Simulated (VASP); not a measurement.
Crystal: Ce.

```xyz
1
Lattice="0.0000 2.2612 2.2612 2.2612 0.0000 2.2612 2.2612 2.2612 0.0000" Properties=species:S:1:pos:R:3 pbc="T T T"
Ce    0.0000    0.0000    0.0000
```

Base run:

- Program: VASP 6.6.1
- Functional: LDA
- Potentials or basis: VASP PAW LDA potentials, release 64 (Ce)
- Cutoff: 500 eV
- k mesh: 12 × 12 × 12
- Occupations: methfessel-paxton, width 0.6 eV
- Spin: collinear spin, ferromagnetic start
- Starting moments: [1.0] μB

Its results: band gap on the k mesh zero (filled and empty bands overlap); pressure -2.0 GPa; net moment 0.00 μB per cell.

Q: The run is repeated on the same cell with these changes: occupations from methfessel-paxton, width 0.6 eV to methfessel-paxton, width 0.1 eV. What comes out?

A: Band gap on the k mesh zero (filled and empty bands overlap); pressure -0.6 GPa; net moment 0.00 μB per cell.

Caveats: the magnetic or orbital state may not be the lowest; the moments typed at the start vanished in this run; spin-orbit coupling is left out, which moves the levels of the heavy elements; semilocal functionals describe open f shells poorly, which spoils levels, moments and volumes; so wide a smearing shifts energies and pressures (at least some runs).

Run times: of two timed runs behind this (LDA single point), the shorter took 32 s of wall time and the longer 38 s, on one MPI rank of Intel Xeon (Emerald Rapids). Launch command: `mpirun -np 1 vasp_std > vasp.out`. The hosts were shared, so the times are rough.
